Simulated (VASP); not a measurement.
# GaN in VASP: notebook

GaN is run at these levels: PBE+D3(BJ); tasks: single point.

Program: VASP 6.6.1. These are calculated values, not measurements. Logs are shortened: lines on timing, memory, paths and dates and some standing lists are left out, and cuts for length are marked.

## (1) The cell of the first run

The cell holds a slab with vacuum, 2 atoms: a = 3.207 Å, b = 3.207 Å, c = 17.500 Å, α = 90.00°, β = 90.00°, γ = 120.00°.

## (2) Single point, PBE+D3(BJ)

INCAR

```
SYSTEM = GaN
PREC     = Accurate       ! precision mode
ENCUT    = 520            ! plane-wave cutoff, eV
EDIFF    = 1E-6           ! SCF threshold, eV
ISMEAR   = 0              ! smearing method
SIGMA    = 0.05           ! smearing width, eV
LREAL    = .False.        ! projectors in reciprocal space
LASPH    = .True.         ! aspherical terms in the spheres
NELM     = 120            ! most SCF steps
ALGO     = Normal         ! electronic algorithm
ISIF     = 2              ! what is computed and relaxed
LWAVE    = .False.        ! write WAVECAR
LCHARG   = .True.         ! write CHGCAR
LDIPOL   = .True.       
IDIPOL   = 3            
DIPOL    = 0.5 0.5 0.257
GGA      = PE             ! functional
IVDW     = 12             ! dispersion correction
LELF     = .True.         ! ELF
LVHAR    = .True.       
LVACPOTAV= .True.       
NBANDS   = 16             ! bands
GGA_COMPAT= .False.      
NELMDL   = -8
```

KPOINTS

```
Automatic mesh
0
Gamma
  9 9 1
  0 0 0
```

POSCAR

```
GaN
1.0
    3.2065728121      0.0000000000      0.0000000000
   -1.6032864060      2.7769735144      0.0000000000
    0.0000000000      0.0000000000     17.5000000000
Ga N
1 1
Direct
    0.3333333333      0.6666666667      0.2571428571
    0.6666666667      0.3333333333      0.2571428571
```

Potentials or basis: VASP PAW PBE potentials, release 64 (Ga_d, N).

Run with:

```
$ cat potpaw_PBE.64/Ga_d/POTCAR potpaw_PBE.64/N/POTCAR > POTCAR
$ mpirun -np 1 vasp_std > vasp.out
```

OUTCAR:

```text
SYSTEM = GaN
   PREC = Accurate
   ENCUT = 520
   EDIFF = 1E-6
   ISMEAR = 0
   LREAL = .False.
   LASPH = .True.
   NELM = 120
   ISIF = 2
   GGA = PE
   IVDW = 12
   NELMDL = -8
 IVDW          = 12

 ion  position               nearest neighbor table
   1  0.333  0.667  0.257-   2 1.85   2 1.85   2 1.85
   2  0.667  0.333  0.257-   1 1.85   1 1.85   1 1.85

  LATTYP: Found a hexagonal cell.
 ALAT       =     3.2065728121
 C/A-ratio  =     5.4575401918

  Lattice vectors:

 A1 = (   3.2065728121,   0.0000000000,   0.0000000000)
 A2 = (  -1.6032864060,   2.7769735144,   0.0000000000)
 A3 = (   0.0000000000,   0.0000000000,  17.5000000000)

Analysis of symmetry for initial positions (statically):
=====================================================================
 Subroutine PRICEL returns:
 Original cell was already a primitive cell.

 Routine SETGRP: Setting up the symmetry group for a
 hexagonal supercell.

 Subroutine GETGRP returns: Found 12 space group operations
 (whereof  6 operations were pure point group operations)
 out of a pool of 24 trial point group operations.

The static configuration has the point symmetry C_3v.
 The point group associated with its full space group is D_3h.

Analysis of symmetry for dynamics (positions and initial velocities):
=====================================================================
 Subroutine PRICEL returns:
 Original cell was already a primitive cell.

 Routine SETGRP: Setting up the symmetry group for a
 hexagonal supercell.

 Subroutine GETGRP returns: Found 12 space group operations
 (whereof  6 operations were pure point group operations)
 out of a pool of 24 trial point group operations.

The dynamic configuration has the point symmetry C_3v.
 The point group associated with its full space group is D_3h.

 Subroutine INISYM returns: Found 12 space group operations
 (whereof  6 operations are pure point group operations),
 and found     1 'primitive' translations

----------------------------------------------------------------------------------------

                                     Primitive cell

  volume of cell :     155.8299

  direct lattice vectors                    reciprocal lattice vectors
     3.206572812  0.000000000  0.000000000     0.311859440  0.180052131  0.000000000
    -1.603286406  2.776973514  0.000000000     0.000000000  0.360104263  0.000000000
     0.000000000  0.000000000 17.500000000     0.000000000  0.000000000  0.057142857

  length of vectors
     3.206572812  3.206572812 17.500000000     0.360104263  0.360104263  0.057142857

  position of ions in fractional coordinates (direct lattice)
     0.333333333  0.666666667  0.257142857
     0.666666667  0.333333333  0.257142857

  ion indices of the primitive-cell ions
   primitive index   ion index
                 1           1
                 2           2

----------------------------------------------------------------------------------------

 KPOINTS: Automatic mesh

Automatic generation of k-mesh.
 Grid dimensions read from file:
 generate k-points for:    9    9    1

 Generating k-lattice:

  Cartesian coordinates                     Fractional coordinates (reciprocal lattice)
     0.034651049  0.020005792  0.000000000     0.111111111  0.000000000  0.000000000
     0.000000000  0.040011585  0.000000000     0.000000000  0.111111111  0.000000000
     0.000000000  0.000000000  0.057142857     0.000000000  0.000000000  1.000000000

  Length of vectors
     0.040011585  0.040011585  0.057142857

  Shift w.r.t. Gamma in fractional coordinates (k-lattice)
     0.000000000  0.000000000  0.000000000

 Subroutine IBZKPT returns following result:
 ===========================================

 Found     12 irreducible k-points:

 Following reciprocal coordinates:
            Coordinates               Weight
  0.000000  0.000000  0.000000      1.000000
  0.111111  0.000000  0.000000      6.000000
  0.222222  0.000000  0.000000      6.000000
  0.333333  0.000000  0.000000      6.000000
  0.444444  0.000000  0.000000      6.000000
  0.111111  0.111111  0.000000      6.000000
  0.222222  0.111111  0.000000     12.000000
  0.333333  0.111111  0.000000     12.000000
  0.444444  0.111111  0.000000      6.000000
  0.222222  0.222222  0.000000      6.000000
  0.333333  0.222222  0.000000     12.000000
  0.333333  0.333333  0.000000      2.000000
   k-points           NKPTS =     12   k-points in BZ     NKDIM =     12   number of bands    NBANDS=     16
   number of dos      NEDOS =    301   number of ions     NIONS =      2
   total plane-waves  NPLWV =  80640
   dimension x,y,z NGX =    24 NGY =   24 NGZ =  140
   dimension x,y,z NGXF=    48 NGYF=   48 NGZF=  280
   ions per type =               1   1
   NGX,Y,Z   is equivalent  to a cutoff of  12.44, 12.44, 13.30 a.u.
   NGXF,Y,Z  is equivalent  to a cutoff of  24.89, 24.89, 26.60 a.u.
 SYSTEM =  GaN
   PREC   = accura    normal or accurate (medium, high low for compatibility)
   ISTART =      0    job   : 0-new  1-cont  2-samecut
   ICHARG =      2    charge: 1-file 2-atom 10-const
   ISPIN  =      1    spin polarized calculation?
   LNONCOLLINEAR =      F non collinear calculations
   LSORBIT =      F    spin-orbit coupling
   LASPH  =      T    aspherical Exc in radial PAW
   ENCUT  =  520.0 eV  38.22 Ry    6.18 a.u.   5.96  5.96 32.54*2*pi/ulx,y,z
   NELM   =    120;   NELMIN=  2; NELMDL= -8     # of ELM steps
   EDIFF  = 0.1E-05   stopping-criterion for ELM
   LREAL  =      F    real-space projection
   EDIFFG = 0.1E-04   stopping-criterion for IOM
   NSW    =      0    number of steps for IOM
   IBRION =     -1    ionic relax: 0-MD 1-quasi-New 2-CG
   NFREE  =      0    steps in history (QN), initial steepest desc. (CG)
   ISIF   =      2    stress and relaxation
   ISYM   =      2    0-nonsym 1-usesym 2-fastsym
   POTIM  = 0.5000    time-step for ionic-motion
   TEBEG  =    0.0;   TEEND  =   0.0 temperature during run
   PSTRESS=    0.0 pullay stress
   NELECT =      18.0000    total number of electrons
   NUPDOWN=      -1.0000    fix difference up-down
   EMIN   =  10.00;   EMAX   =-10.00  energy-range for DOS
   EFERMI =   0.00;   METHOD = LEGACY
   ISMEAR =     0;   SIGMA  =   0.05  broadening in eV -4-tet -1-fermi 0-gaus
   EFERMI_NEDOS =   21; number of points for ismear=-14 and -15
   IALGO  =     38    algorithm
   IMIX   =      4    mixing-type and parameters
     AMIX     =   0.40;   BMIX     =  1.00
     AMIX_MAG =   1.60;   BMIX_MAG =  1.00
  volume/ion in A,a.u.               =      77.91       525.80
  Fermi-wavevector in a.u.,A,eV,Ry     =   0.797288  1.506656  8.648796  0.635669
  Thomas-Fermi vector in A             =   1.903976
   LORBIT       =      0    0 simple, 1 ext, 2 COOP (PROOUT), +10 PAW based schemes
   GGA     = PE    functional components
   LHFCALC =     F    Hartree Fock is set to
   AEXX    =    0.0000 exact exchange contribution
   IVDW    =    12    specifies the selected vdW correction
   LEPSILON=     F    determine dielectric tensor
   LRPA    =     F    only Hartree local field effects (RPA)
 non-spin polarized calculation
 Gauss-broadening in eV      SIGMA  =   0.05
  energy-cutoff  :      520.00
  volume of cell :      155.83
 maximum number of plane-waves:      4254
 NGX is ok and might be reduce to    24
   NGX = 11   NGY = 11   NGZ = 65

 dipolmoment           0.000000      0.000000      0.000076 electrons x Angstroem

 number of electron      17.9999997 magnetization

 dipolmoment           0.000000      0.000000     -0.000001 electrons x Angstroem

 Free energy of the ion-electron system (eV)
  ---------------------------------------------------
  ext. energy  EPLUGINS =         0.00000000
  ---------------------------------------------------
  free energy    TOTEN  =       -11.45443854 eV

  energy without entropy =      -11.45443854  energy(sigma->0) =      -11.45443854

 E-fermi :  -3.5205     XC(G=0):  -2.4974

 val. band max:       -3.7929208766   @ k =   0.3333   0.3333   0.0000
 cond. band min:      -1.6064309217   @ k =   0.0000   0.0000   0.0000
 fundamental gap:      2.1864899548
 Fermi energy:        -3.5205112724

 k-point     1 :       0.0000    0.0000    0.0000
  band No.  band energies     occupation
      1     -19.0756      2.00000
      2     -17.1497      2.00000
      3     -17.1497      2.00000
      4     -16.9066      2.00000
      5     -16.9066      2.00000
      6     -16.2380      2.00000
[... 8 lines left out ...]
     15       4.2162      0.00000
     16       4.6239      0.00000

 k-point     2 :       0.1111    0.0000    0.0000
  band No.  band energies     occupation
      1     -18.9834      2.00000
      2     -17.1556      2.00000
      3     -17.1153      2.00000
      4     -16.9215      2.00000
      5     -16.9087      2.00000
      6     -16.1707      2.00000
[... 8 lines left out ...]
     15       4.4842      0.00000
     16       4.6919      0.00000

 k-point     3 :       0.2222    0.0000    0.0000
  band No.  band energies     occupation
      1     -18.7634      2.00000
      2     -17.1526      2.00000
      3     -17.0257      2.00000
      4     -16.9585      2.00000
      5     -16.9143      2.00000
      6     -15.9518      2.00000
[... 8 lines left out ...]
     15       4.9519      0.00000
     16       4.9882      0.00000

 k-point     4 :       0.3333    0.0000    0.0000
  band No.  band energies     occupation
      1     -18.5529      2.00000
      2     -17.1174      2.00000
      3     -16.9992      2.00000
      4     -16.9205      2.00000
      5     -16.9198      2.00000
      6     -15.5562      2.00000
[... 8 lines left out ...]
     15       5.2959      0.00000
     16       5.6241      0.00000
[... 96 lines left out ...]
 k-point    10 :       0.2222    0.2222    0.0000
  band No.  band energies     occupation
      1     -18.4611      2.00000
      2     -17.1407      2.00000
      3     -17.0035      2.00000
      4     -16.9364      2.00000
      5     -16.8788      2.00000
      6     -15.2763      2.00000
[... 8 lines left out ...]
     15       5.4665      0.00000
     16       6.0932      0.00000

 k-point    11 :       0.3333    0.2222    0.0000
  band No.  band energies     occupation
      1     -18.3770      2.00000
      2     -17.1231      2.00000
      3     -17.0147      2.00000
      4     -16.9480      2.00000
      5     -16.8475      2.00000
      6     -14.8697      2.00000
[... 8 lines left out ...]
     15       6.4807      0.00000
     16       6.7174      0.00000

 k-point    12 :       0.3333    0.3333    0.0000
  band No.  band energies     occupation
      1     -18.3432      2.00000
      2     -17.1284      2.00000
      3     -17.0111      2.00000
      4     -16.9594      2.00000
      5     -16.8454      2.00000
      6     -14.6943      2.00000
[... 8 lines left out ...]
     15       7.3581      0.00000
     16       7.7022      0.00000

------------------------ aborting loop because EDIFF is reached ----------------------------------------

 Edisp (eV)   -0.17734

 E8    (eV) :    -0.0752

  FORCE on cell =-STRESS in cart. coord.  units (eV):
  Direction    XX          YY          ZZ          XY          YZ          ZX
  --------------------------------------------------------------------------------------
  -------------------------------------------------------------------------------------
  Total      -0.05871    -0.05871    -0.01314    -0.00000     0.00000     0.00000
  in kB      -0.60366    -0.60366    -0.13508    -0.00000     0.00000     0.00000
  external pressure =       -0.45 kB  Pullay stress =        0.00 kB

 VOLUME and BASIS-vectors are now :
 -----------------------------------------------------------------------------
  energy-cutoff  :      520.00
  volume of cell :      155.83
      direct lattice vectors                 reciprocal lattice vectors
     3.206572812  0.000000000  0.000000000     0.311859440  0.180052131  0.000000000
    -1.603286406  2.776973514  0.000000000     0.000000000  0.360104263  0.000000000
     0.000000000  0.000000000 17.500000000     0.000000000  0.000000000  0.057142857

 POSITION                                       TOTAL-FORCE (eV/Angst)
 -----------------------------------------------------------------------------------
     -0.00000      1.85132      4.50000        -0.000000     -0.000000      0.000000
      1.60329      0.92566      4.50000         0.000000      0.000000     -0.000000
 -----------------------------------------------------------------------------------
    total drift:                                0.000006     -0.000004     -0.000021

  FREE ENERGIE OF THE ION-ELECTRON SYSTEM (eV)
  ---------------------------------------------------
  free  energy   TOTEN  =       -11.6317798327 eV

  energy  without entropy=      -11.6317798327  energy(sigma->0) =      -11.63177983

 vacuum level on the upper side and lower side of the slab         1.502         1.502
```

Run time: 35 s. Hardware: 1 thread of Intel Xeon Platinum 8488C (Sapphire Rapids), shared host; peak memory 0.27 GiB.

What came out:

| Item | Value |
| --- | --- |
| Free energy | -11.6318 eV |
| Band gap on the k mesh | 2.19 eV (least direct gap 2.48 eV) |
| Dispersion energy per atom | -0.089 eV |

## (3) Single point, PBE+D3(BJ)

This run uses another cell than the first one.

INCAR

```
  PREC = Accurate
  ENCUT = 520
  EDIFF = 1E-6
  ISMEAR = 0
  SIGMA = 0.02
  LREAL = F
  LASPH = T
  NELM = 120
  ALGO = Normal
  ISIF = 2
  LWAVE = F
  LCHARG = T
  LDIPOL = T
  IDIPOL = 3
  DIPOL = 0.5 0.5 0.500
  GGA = PE
  IVDW = 12
  LELF = T
  LVHAR = T
  LVACPOTAV = T
  NBANDS = 16
  GGA_COMPAT = F
  NELMDL = -8
```

KPOINTS

```
Automatic mesh
0
Gamma
  12 12 1
```

POSCAR

```
GaN
1.0
    3.2065728121      0.0000000000      0.0000000000
   -1.6032864060      2.7769735144      0.0000000000
    0.0000000000      0.0000000000     28.0000000000
Ga N
1 1
Direct
    0.3333333333      0.6666666667      0.5000000000
    0.6666666667      0.3333333333      0.5000000000
```

Potentials or basis: VASP PAW PBE potentials, release 64 (Ga_d, N).

Run with:

```
$ cat potpaw_PBE.64/Ga_d/POTCAR potpaw_PBE.64/N/POTCAR > POTCAR
$ mpirun -np 1 vasp_std > vasp.out
```

Wall time 99 s (1 thread of Intel Xeon Platinum 8488C (Sapphire Rapids), shared host); peak memory 0.35 GiB.

The run converged. Its results:

- Free energy: -11.6315 eV
- Band gap on the k mesh: 2.19 eV (least direct gap 2.48 eV)
- Dispersion energy per atom: -0.089 eV

Levels at points of the mesh, in eV from the valence-band top:
| k point | band 6 | band 7 | band 8 | band 9 | band 10 | band 11 | band 12 | band 13 |
| --- | --- | --- | --- | --- | --- | --- | --- | --- |
| (0.00, 0.00, 0.00) | -12.44 | -2.59 | -0.30 | -0.30 | 2.19 | 4.77 | 5.12 | 5.40 |
| (0.50, 0.00, 0.00) | -11.27 | -6.09 | -2.09 | -0.34 | 4.76 | 5.26 | 8.27 | 9.25 |
